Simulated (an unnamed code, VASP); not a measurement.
**Al5Ni3Pd2 in VASP and in the unnamed code**

The input INCAR:

```
  PREC = Accurate
  ENCUT = 600
  EDIFF = 1E-6
  ISMEAR = 0
  SIGMA = 0.2
  LREAL = F
  LASPH = T
  NELM = 120
  ALGO = Normal
  ISIF = 2
  LWAVE = F
  LCHARG = T
  GGA = PE
  LELF = T
  LVHAR = T
  NBANDS = 44
  GGA_COMPAT = F
```

The input KPOINTS:

```
Automatic mesh
0
Gamma
  8 8 2
```

POSCAR

```
Al5Ni3Pd2
1.0
    2.9441981112      0.0000000000      0.0000000000
    0.0000000000      2.9441981112      0.0000000000
    0.0000000000      0.0000000000     15.1114322942
Al Ni Pd
5 3 2
Direct
    0.5000000000      0.5000000000      0.7809809358
    0.5000000000      0.5000000000      0.0000000000
    0.5000000000      0.5000000000      0.2190190642
    0.5000000000      0.5000000000      0.4061089004
    0.5000000000      0.5000000000      0.5938910996
    0.0000000000      0.0000000000      0.6874649966
    0.0000000000      0.0000000000      0.3125350034
    0.0000000000      0.0000000000      0.5000000000
    0.0000000000      0.0000000000      0.8906036068
    0.0000000000      0.0000000000      0.1093963932
```

Input for the unnamed code:

```yaml
crystal:
  lattice:
    - [2.9441981112, 0.0, 0.0]
    - [0.0, 2.9441981112, 0.0]
    - [0.0, 0.0, 15.1114322942]
  atoms:
    - { symbol: Al, position: [0.5, 0.5, 0.7809809358] }
    - { symbol: Al, position: [0.5, 0.5, 0.0] }
    - { symbol: Al, position: [0.5, 0.5, 0.2190190642] }
    - { symbol: Al, position: [0.5, 0.5, 0.4061089004] }
    - { symbol: Al, position: [0.5, 0.5, 0.5938910996] }
    - { symbol: Ni, position: [0.0, 0.0, 0.6874649966] }
    - { symbol: Ni, position: [0.0, 0.0, 0.3125350034] }
    - { symbol: Ni, position: [0.0, 0.0, 0.5] }
    - { symbol: Pd, position: [0.0, 0.0, 0.8906036068] }
    - { symbol: Pd, position: [0.0, 0.0, 0.1093963932] }
basis:
  ecutwfc: 420
kpoints:
  mp_grid: { grid: [8, 8, 2] }
hamiltonian:
  xc: pbe
scf:
  occupations: { method: gaussian, width: 0.2 }
  lower_state_search: "off"
output:
  forces: true
  stress: true
  eigenvalues: true
```

Alike in both runs: task single point; functional PBE; k mesh 8 × 8 × 2; occupations gaussian, width 0.2 eV; no spin polarisation.

|  | VASP | unnamed code |
| --- | --- | --- |
| version | VASP 6.6.1 | unnamed code |
| potentials or method | VASP PAW PBE potentials, release 64 (Al, Ni, Pd) | scalar-relativistic, plane waves, PAW |
| plane-wave cutoff (eV) | 600 | 420 |
| valence electrons in the cell | 65 | 105 |

The unnamed code gave:

- gap on the k mesh at the Fermi level (eV): none
- pressure (GPa): 0.0
- traceless stress, the component that is largest in VASP (GPa): -0.70
- rms of the force components (eV/Å): 0.004

Question: Which values does VASP return?

Answer: gap on the k mesh at the Fermi level (eV): none; pressure (GPa): 0.0; traceless stress, the component that is largest in VASP (GPa): -0.70; rms of the force components (eV/Å): 0.003.

Atom by atom the forces differ by 0.001 eV/Å (rms over components). A gap of «none» marks a metal or a gap that the smearing closes. The functional is the same, so the differences come from potentials, cutoffs and numerics. VASP's potentials hold 65 valence electrons a cell and the unnamed code's 105, so a difference there can come from the potentials and not from the codes.

Time and hardware:

|  | VASP | unnamed code |
| --- | --- | --- |
| wall time | not given | 8 s |
| run on | 1 core | 4 threads |
| processor | virtual AMD Turin | Intel Xeon at 2.5 GHz (Skylake/Cascade Lake) |
| launch command | `mpirun -np 1 vasp_std > vasp.out` | `dft run input.yaml --threads 4 --pin off --max-ram 8192MiB --backend cpu --events-out ev --progress --plain --runs-dir out` |

Each time is that of a single run on a host shared with other jobs, which can slow it. A time includes anything else that the run computed. The unnamed code was a development build.
